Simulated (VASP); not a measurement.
A run of VASP 6.6.1 is set up as follows.

INCAR

```
SYSTEM = SiO2
  PREC = Accurate
  ENCUT = 600
  EDIFF = 1E-6
  ISMEAR = 0
  SIGMA = 0.02
  LREAL = .FALSE.
  LASPH = .TRUE.
  NELM = 120
  ALGO = Normal
  ISIF = 2
  LWAVE = .FALSE.
  LCHARG = .FALSE.
  GGA = PE
  NBANDS = 34
  GGA_COMPAT = .FALSE.
```

KPOINTS

```
regular mesh
0
G
  6 6 4
  0 0 0
```

POSCAR

```
SiO2
1.0
    5.1249643472      0.0000000000      0.0000000000
   -2.5624821736      4.4383493182      0.0000000000
    0.0000000000      0.0000000000      5.5997995125
Si O
3 6
Direct
    0.0000000000      0.4953115773      0.3333333333
    0.5046884227      0.5046884227      0.0000000000
    0.4953115773      0.0000000000      0.6666666667
    0.1991834235      0.7812357330      0.5079871464
    0.5820523096      0.8008165765      0.8413204798
    0.2187642670      0.4179476904      0.1746538131
    0.4179476904      0.2187642670      0.8253461869
    0.8008165765      0.5820523096      0.1586795202
    0.7812357330      0.1991834235      0.4920128536
```

Potentials or basis: VASP PAW PBE potentials, release 64 (Si, O).

Run with:

```sh
$ cat potpaw_PBE.64/Si/POTCAR potpaw_PBE.64/O/POTCAR > POTCAR
$ mpirun -np 1 vasp_std > vasp.out
```

**Question.** Estimate the band gap on the k mesh.

**Answer.** 5.49 eV (least direct gap 5.69 eV).

**Question.** What does it give for the pressure?

**Answer.** -1.8 GPa.

Forces in eV/Å, atoms in the order of the input:
```
Si   0.000  0.000  0.000
Si   0.000  0.000  0.000
Si   0.000  0.000  0.000
O    0.013 -0.007 -0.001
O   -0.013 -0.008 -0.001
O    0.000  0.015 -0.001
O    0.013  0.007  0.001
O    0.000 -0.015  0.001
O   -0.013  0.008  0.001
```

A k mesh can miss the band edges.

Cost: the PBE single point behind this (9 atoms in its input) took 3.5 min on one MPI rank of Intel Xeon 8259CL. The host was shared with other jobs.
